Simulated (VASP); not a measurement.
Crystal: KAlPb3.

```
CELL_PARAMETERS angstrom
8.19912 0.00000 0.00000
-4.09956 7.10065 0.00000
0.00000 0.00000 5.57591
ATOMIC_POSITIONS crystal
K 0.33333 0.66667 0.75000
K 0.66667 0.33333 0.25000
Al 0.00000 0.00000 0.50000
Al 0.00000 0.00000 0.00000
Pb 0.18409 0.36817 0.25000
Pb 0.81591 0.18409 0.75000
Pb 0.81591 0.63183 0.75000
Pb 0.18409 0.81591 0.25000
Pb 0.63183 0.81591 0.25000
Pb 0.36817 0.18409 0.75000
```

```yaml
Program: VASP 6.6.1
Task: relaxation of cell and atoms
Functional: PBE
Potentials_or_basis: VASP PAW PBE potentials, release 64 (K_sv, Al, Pb_d)
Cutoff: 500 eV
k_mesh: 6 × 6 × 8
Occupations: gaussian, width 0.1 eV
Spin: no spin polarisation
```

At the start: pressure 0.2 GPa; volume 32.46 Å³/atom.

How do energy, volume and symmetry change on relaxing?

Over 15 steps the energy falls by 14.7 meV/atom and the volume is 32.77 Å³/atom (+0.9 %); space group P6_3/mmc (No. 194, to 0.1 Å) before and after.

Step by step:
```
step  energy change (eV)  largest force (eV/Å)  pressure (GPa)  volume (Å³)
   1              0.0000                0.1009            0.17       324.62
   2             -0.0460                0.0461            0.06       326.21
   3             -0.1055                0.0769           -0.14       330.02
   4             -0.1121                0.1084           -0.19       331.26
   5             -0.1148                0.1271           -0.22       332.33
   6             -0.1169                0.1497           -0.28       334.31
   7             -0.1353                0.1348            0.09       328.92
   8             -0.1375                0.1244            0.29       326.30
   9             -0.1453                0.0094           -0.03       328.38
  10             -0.1456                0.0130            0.02       328.04
  11             -0.1461                0.0105           -0.01       328.29
  12             -0.1463                0.0081           -0.05       328.62
  13             -0.1465                0.0111            0.03       327.46
  14             -0.1466                0.0106            0.01       327.71
  15             -0.1466                0.0025            0.00       327.71
```

Final structure:
```yaml
crystal:
  lattice:
    - [7.82513, 0.00000, 0.00000]
    - [-3.91256, 6.77676, 0.00000]
    - [0.00000, 0.00000, 6.17976]
  atoms:
    - { symbol: K, position: [0.33333, 0.66667, 0.75000] }
    - { symbol: K, position: [0.66667, 0.33333, 0.25000] }
    - { symbol: Al, position: [0.00000, 0.00000, 0.50000] }
    - { symbol: Al, position: [0.00000, 0.00000, 0.00000] }
    - { symbol: Pb, position: [0.18463, 0.36925, 0.25000] }
    - { symbol: Pb, position: [0.81537, 0.18463, 0.75000] }
    - { symbol: Pb, position: [0.81537, 0.63075, 0.75000] }
    - { symbol: Pb, position: [0.18463, 0.81537, 0.25000] }
    - { symbol: Pb, position: [0.63075, 0.81537, 0.25000] }
    - { symbol: Pb, position: [0.36925, 0.18463, 0.75000] }
```

Timing: a run of the PBE cell relaxation behind this (10 atoms in its input) took 20 min of wall time on 4 MPI ranks of Intel Xeon 6975P-C (Granite Rapids). The command was `mpirun -np 4 vasp_std > vasp.out`. The host was shared, so the time is rough.
